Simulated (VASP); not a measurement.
# WSeS in VASP: settings compared

WSeS is run at these levels: PBE-based screened hybrid, PBE-based global hybrid; tasks: single point.

All numbers are computed with VASP 6.6.1; they aren't measurements. Logs are shortened: lines on timing, memory, paths and dates and some standing lists are left out, and cuts for length are marked.

### 1 The cell of the first run

The cell holds a slab with vacuum, 3 atoms: a = 3.263 Å, b = 3.263 Å, c = 30.533 Å, α = 90.00°, β = 90.00°, γ = 120.00°.

### 2 Single point, PBE-based screened hybrid

File POSCAR:

```
WSeS
1.0
    3.2628297587      0.0000000000      0.0000000000
   -1.6314148794      2.8256934593      0.0000000000
    0.0000000000      0.0000000000     30.5333788144
W S Se
1 1 1
Direct
    0.0000000000      0.0000000000      0.2971836955
    0.3333333333      0.6666666667      0.3465573520
    0.6666666667      0.3333333333      0.2405371113
```

File INCAR.step1:

```
SYSTEM = WSeS
ALGO = Normal
DIPOL = 0.5 0.5 0.295
EDIFF = 1E-5
ENCUT = 400
GGA = PE
GGA_COMPAT = .False.
IDIPOL = 3
ISIF = 2
ISMEAR = -1
LASPH = .True.
LCHARG = .False.
LDIPOL = .True.
LREAL = .False.
LWAVE = .True.
NBANDS = 20
NELM = 120
NELMDL = -8
PREC = Accurate
SIGMA = 0.02
```

File INCAR.step2:

```
SYSTEM = WSeS
AEXX = 0.1
ALGO = Normal
DIPOL = 0.5 0.5 0.295
EDIFF = 1E-6
ENCUT = 400
GGA = PE
GGA_COMPAT = .False.
HFSCREEN = 0.1
IDIPOL = 3
ISIF = 2
ISMEAR = -1
ISTART = 1
LASPH = .True.
LCHARG = .False.
LDIPOL = .True.
LHFCALC = .True.
LREAL = .False.
LWAVE = .False.
NBANDS = 20
NELM = 120
PREC = Accurate
PRECFOCK = Normal
SIGMA = 0.02
```

File KPOINTS:

```
k-points
0
Gamma
  6 6 1
  0 0 0
```

Potentials or basis: VASP PAW PBE potentials, release 64 (W_sv, S, Se).

Command:

```
$ cat potpaw_PBE.64/W_sv/POTCAR potpaw_PBE.64/S/POTCAR potpaw_PBE.64/Se/POTCAR > POTCAR
$ cp INCAR.step1 INCAR
$ mpirun -np 1 vasp_std > vasp.out
$ cp INCAR.step2 INCAR
$ mpirun -np 1 vasp_std > vasp.out
```

OUTCAR:

```text
SYSTEM = WSeS
   AEXX = 0.1
   EDIFF = 1E-6
   ENCUT = 400
   GGA = PE
   HFSCREEN = 0.1
   ISIF = 2
   ISMEAR = -1
   ISTART = 1
   LASPH = .True.
   LHFCALC = .True.
   LREAL = .False.
   NELM = 120
   PREC = Accurate
   PRECFOCK = Normal

 ion  position               nearest neighbor table
   1  0.000  0.000  0.297-   2 2.41   2 2.41   2 2.41   3 2.56   3 2.56   3 2.56
   2  0.333  0.667  0.347-   1 2.41   1 2.41   1 2.41
   3  0.667  0.333  0.241-   1 2.56   1 2.56   1 2.56

  LATTYP: Found a hexagonal cell.
 ALAT       =     3.2628297587
 C/A-ratio  =     9.3579441995

  Lattice vectors:

 A1 = (   3.2628297587,   0.0000000000,   0.0000000000)
 A2 = (  -1.6314148794,   2.8256934593,   0.0000000000)
 A3 = (   0.0000000000,   0.0000000000,  30.5333788144)

Analysis of symmetry for initial positions (statically):
=====================================================================
 Subroutine PRICEL returns:
 Original cell was already a primitive cell.

 Routine SETGRP: Setting up the symmetry group for a
 hexagonal supercell.

 Subroutine GETGRP returns: Found  6 space group operations
 (whereof  6 operations were pure point group operations)
 out of a pool of 24 trial point group operations.

The static configuration has the point symmetry C_3v.

Analysis of symmetry for dynamics (positions and initial velocities):
=====================================================================
 Subroutine PRICEL returns:
 Original cell was already a primitive cell.

 Routine SETGRP: Setting up the symmetry group for a
 hexagonal supercell.

 Subroutine GETGRP returns: Found  6 space group operations
 (whereof  6 operations were pure point group operations)
 out of a pool of 24 trial point group operations.

The dynamic configuration has the point symmetry C_3v.

 Subroutine INISYM returns: Found  6 space group operations
 (whereof  6 operations are pure point group operations),
 and found     1 'primitive' translations

----------------------------------------------------------------------------------------

                                     Primitive cell

  volume of cell :     281.5103

  direct lattice vectors                    reciprocal lattice vectors
     3.262829759  0.000000000  0.000000000     0.306482432  0.176947715  0.000000000
    -1.631414879  2.825693459  0.000000000     0.000000000  0.353895429  0.000000000
     0.000000000  0.000000000 30.533378814     0.000000000  0.000000000  0.032751043

  length of vectors
     3.262829759  3.262829759 30.533378814     0.353895429  0.353895429  0.032751043

  position of ions in fractional coordinates (direct lattice)
     0.000000000  0.000000000  0.297183696
     0.333333333  0.666666667  0.346557352
     0.666666667  0.333333333  0.240537111

  ion indices of the primitive-cell ions
   primitive index   ion index
                 1           1
                 2           2
                 3           3

----------------------------------------------------------------------------------------

 KPOINTS: k-points

Automatic generation of k-mesh.
 Grid dimensions read from file:
 generate k-points for:    6    6    1

 Generating k-lattice:

  Cartesian coordinates                     Fractional coordinates (reciprocal lattice)
     0.051080405  0.029491286  0.000000000     0.166666667  0.000000000  0.000000000
     0.000000000  0.058982572  0.000000000     0.000000000  0.166666667  0.000000000
     0.000000000  0.000000000  0.032751043     0.000000000  0.000000000  1.000000000

  Length of vectors
     0.058982572  0.058982572  0.032751043

  Shift w.r.t. Gamma in fractional coordinates (k-lattice)
     0.000000000  0.000000000  0.000000000

 Subroutine IBZKPT returns following result:
 ===========================================

 Found      7 irreducible k-points:

 Following reciprocal coordinates:
            Coordinates               Weight
  0.000000  0.000000  0.000000      1.000000
  0.166667  0.000000  0.000000      6.000000
  0.333333 -0.000000  0.000000      6.000000
  0.500000  0.000000  0.000000      3.000000
  0.166667  0.166667  0.000000      6.000000
  0.333333  0.166667  0.000000     12.000000
  0.333333  0.333333  0.000000      2.000000
   k-points           NKPTS =      7   k-points in BZ     NKDIM =     36   number of bands    NBANDS=     20
   number of dos      NEDOS =    301   number of ions     NIONS =      3
   total plane-waves  NPLWV = 115200
   dimension x,y,z NGX =    24 NGY =   24 NGZ =  200
   dimension x,y,z NGXF=    48 NGYF=   48 NGZF=  400
   ions per type =               1   1   1
   NGX,Y,Z   is equivalent  to a cutoff of  12.23, 12.23, 10.89 a.u.
   NGXF,Y,Z  is equivalent  to a cutoff of  24.46, 24.46, 21.78 a.u.
 SYSTEM =  WSeS
   PREC   = accura    normal or accurate (medium, high low for compatibility)
   ISTART =      1    job   : 0-new  1-cont  2-samecut
   ICHARG =      0    charge: 1-file 2-atom 10-const
   ISPIN  =      1    spin polarized calculation?
   LNONCOLLINEAR =      F non collinear calculations
   LSORBIT =      F    spin-orbit coupling
   LASPH  =      T    aspherical Exc in radial PAW
   ENCUT  =  400.0 eV  29.40 Ry    5.42 a.u.   5.32  5.32 49.79*2*pi/ulx,y,z
   NELM   =    120;   NELMIN=  2; NELMDL=  0     # of ELM steps
   EDIFF  = 0.1E-05   stopping-criterion for ELM
   LREAL  =      F    real-space projection
   EDIFFG = 0.1E-04   stopping-criterion for IOM
   NSW    =      0    number of steps for IOM
   IBRION =     -1    ionic relax: 0-MD 1-quasi-New 2-CG
   NFREE  =      0    steps in history (QN), initial steepest desc. (CG)
   ISIF   =      2    stress and relaxation
   ISYM   =      3    0-nonsym 1-usesym 2-fastsym
   POTIM  = 0.5000    time-step for ionic-motion
   TEBEG  =    0.0;   TEEND  =   0.0 temperature during run
   PSTRESS=    0.0 pullay stress
   NELECT =      26.0000    total number of electrons
   NUPDOWN=      -1.0000    fix difference up-down
   EMIN   =  10.00;   EMAX   =-10.00  energy-range for DOS
   EFERMI =   0.00;   METHOD = LEGACY
   ISMEAR =    -1;   SIGMA  =   0.02  broadening in eV -4-tet -1-fermi 0-gaus
   EFERMI_NEDOS =   21; number of points for ismear=-14 and -15
   IALGO  =     38    algorithm
   IMIX   =      1    mixing-type and parameters
     AMIX     =   0.40;   BMIX     =  1.00
     AMIX_MAG =   1.60;   BMIX_MAG =  1.00
  volume/ion in A,a.u.               =      93.84       633.24
  Fermi-wavevector in a.u.,A,eV,Ry     =   0.740005  1.398406  7.450646  0.547607
  Thomas-Fermi vector in A             =   1.834303
   LORBIT       =      0    0 simple, 1 ext, 2 COOP (PROOUT), +10 PAW based schemes
   GGA     = PE    functional components
   LHFCALC =     T    Hartree Fock is set to
   PRECFOCK=normal    Normal, Fast or Accurate (Low or Medium for compatibility)
   ENCUT4O =  -1.0   cutoff for four orbital integrals eV
   NKREDX  =     1    reduce k-point grid by
   NKREDY  =     1    reduce k-point grid by
   NKREDZ  =     1    reduce k-point grid by
   AEXX    =    0.1000 exact exchange contribution
   HFSCREEN=    0.1000 screening length (either q_TF or 0.3 A-1)
   HFSCREENC=   0.1000 screening length for correlation (either q_TF or 0.3 A-1)
   ENCUTFOCK=  -1.0 apply spherical cutoff to Coloumb kernel
   IVDW    =     0    specifies the selected vdW correction
   LEPSILON=     F    determine dielectric tensor
   LRPA    =     F    only Hartree local field effects (RPA)
 non-spin polarized calculation
  energy-cutoff  :      400.00
  volume of cell :      281.51
 maximum number of plane-waves:      5163
 NGX is ok and might be reduce to    24
  NGX = 16; NGY = 16; NGZ =150

 number of electron      26.0000000 magnetization

 dipolmoment           0.000000      0.000000      0.028369 electrons x Angstroem

 Free energy of the ion-electron system (eV)
  ---------------------------------------------------
  ext. energy  EPLUGINS =         0.00000000
  ---------------------------------------------------
  free energy    TOTEN  =       -23.89310644 eV

  energy without entropy =      -23.89310429  energy(sigma->0) =      -23.89310537

 E-fermi :  -2.2588     XC(G=0):  -2.3409

 val. band max:       -2.4604691422   @ k =   0.0000   0.0000   0.0000
 cond. band min:      -2.0350623164   @ k =   0.1667   0.1667   0.0000
 fundamental gap:      0.4254068258
 Fermi energy:        -2.2587522601

 k-point     1 :       0.0000    0.0000    0.0000
  band No.  band energies     occupation
      1     -79.0027      2.00000
      2     -42.5653      2.00000
      3     -42.5653      2.00000
      4     -42.5338      2.00000
      5     -18.5583      2.00000
      6     -17.1308      2.00000
[... 12 lines left out ...]
     19       2.3242      0.00000
     20       2.3770      0.00000

 k-point     2 :       0.1667    0.0000    0.0000
  band No.  band energies     occupation
      1     -78.9994      2.00000
      2     -42.6376      2.00000
      3     -42.5824      2.00000
      4     -42.5207      2.00000
      5     -18.1062      2.00000
      6     -16.9808      2.00000
[... 12 lines left out ...]
     19       2.8961      0.00000
     20       2.9587      0.00000

 k-point     3 :       0.3333   -0.0000    0.0000
  band No.  band energies     occupation
      1     -78.9926      2.00000
      2     -42.7788      2.00000
      3     -42.6166      2.00000
      4     -42.4942      2.00000
      5     -17.0794      2.00000
      6     -16.5720      2.00000
[... 12 lines left out ...]
     19       3.7643      0.00000
     20       4.1337      0.00000

 k-point     4 :       0.5000    0.0000    0.0000
  band No.  band energies     occupation
      1     -78.9892      2.00000
      2     -42.8481      2.00000
      3     -42.6337      2.00000
      4     -42.4808      2.00000
      5     -16.7035      2.00000
      6     -15.9992      2.00000
[... 12 lines left out ...]
     19       3.4911      0.00000
     20       4.6345      0.00000

 k-point     5 :       0.1667    0.1667    0.0000
  band No.  band energies     occupation
      1     -78.9943      2.00000
      2     -42.7305      2.00000
      3     -42.6216      2.00000
      4     -42.5009      2.00000
      5     -17.3262      2.00000
      6     -16.7303      2.00000
[... 12 lines left out ...]
     19       3.9246      0.00000
     20       3.9902      0.00000

 k-point     6 :       0.3333    0.1667    0.0000
  band No.  band energies     occupation
      1     -78.9893      2.00000
      2     -42.8123      2.00000
      3     -42.6702      2.00000
      4     -42.4809      2.00000
      5     -16.5541      2.00000
      6     -16.2062      2.00000
[... 12 lines left out ...]
     19       4.2880      0.00000
     20       5.1498      0.00000

 k-point     7 :       0.3333    0.3333    0.0000
  band No.  band energies     occupation
      1     -78.9876      2.00000
      2     -42.7650      2.00000
      3     -42.7615      2.00000
      4     -42.4743      2.00000
      5     -16.1638      2.00000
      6     -16.1178      2.00000
[... 12 lines left out ...]
     19       5.7403      0.00000
     20       6.0365      0.00000

------------------------ aborting loop because EDIFF is reached ----------------------------------------

 vacuum level on the upper side and lower side of the slab       (xc-potential included)         0.266        -0.280

  FORCE on cell =-STRESS in cart. coord.  units (eV):
  Direction    XX          YY          ZZ          XY          YZ          ZX
  --------------------------------------------------------------------------------------
  -------------------------------------------------------------------------------------
  Total       -0.0599676     -0.0599676      0.1288731      0.0000000      0.0000000     -0.0000000
  in kB       -0.3412975     -0.3412975      0.7334633      0.0000000      0.0000000     -0.0000000
  external PRESSURE =       0.0169561 kB  Pullay stress =       0.0000000 kB

 VOLUME and BASIS-vectors are now :
 -----------------------------------------------------------------------------
  energy-cutoff  :      400.00
  volume of cell :      281.51
      direct lattice vectors                 reciprocal lattice vectors
     3.262829759  0.000000000  0.000000000     0.306482432  0.176947715  0.000000000
    -1.631414879  2.825693459  0.000000000     0.000000000  0.353895429  0.000000000
     0.000000000  0.000000000 30.533378814     0.000000000  0.000000000  0.032751043

 POSITION                                       TOTAL-FORCE (eV/Angst)
 -----------------------------------------------------------------------------------
      0.00000      0.00000      9.07402         0.000000     -0.000000     -0.160996
     -0.00000      1.88380     10.58157         0.000000      0.000000      0.137414
      1.63141      0.94190      7.34441        -0.000000      0.000000      0.023582
 -----------------------------------------------------------------------------------
    total drift:                               -0.000012      0.000005     -0.000128

  FREE ENERGIE OF THE ION-ELECTRON SYSTEM (eV)
  ---------------------------------------------------
  free  energy   TOTEN  =       -23.8931064447 eV

  energy  without entropy=      -23.8931042902  energy(sigma->0) =      -23.89310537

 vacuum level on the upper side and lower side of the slab         2.661         2.103
```

It took 10 min on 1 thread of Intel Xeon Platinum 8488C (Sapphire Rapids), shared host; peak memory 0.46 GiB.

What came out:

* Free energy: -23.8931 eV
* Largest force: 0.161 eV/Å
* Band gap on the k mesh: zero (band 13 reaches -1.63 eV, above the bottom of band 14 at -2.46 eV)

Forces in eV/Å, atoms in the order of the input:
```
W    0.000  0.000 -0.161
S    0.000  0.000  0.137
Se   0.000  0.000  0.024
```

Levels at points of the mesh, in eV from the Fermi level:
```csv
k point,band 9,band 10,band 11,band 12,band 13,band 14,band 15,band 16,band 17,band 18
"(0.00, 0.00, 0.00)",-4.36,-3.60,-0.94,-0.91,-0.91,-0.20,-0.20,3.82,3.82,3.86
"(0.50, 0.00, 0.00)",-5.37,-4.52,-3.55,-2.32,-1.94,1.67,2.32,3.91,4.04,4.84
```

Caveat: the k points lie up to 0.37 Å⁻¹ apart; the PAW data sets were made with another functional, which shifts forces and pressure a little; spin-orbit coupling is left out, which moves the levels of the heavy elements.

(Part 1 of 2 ends here.)
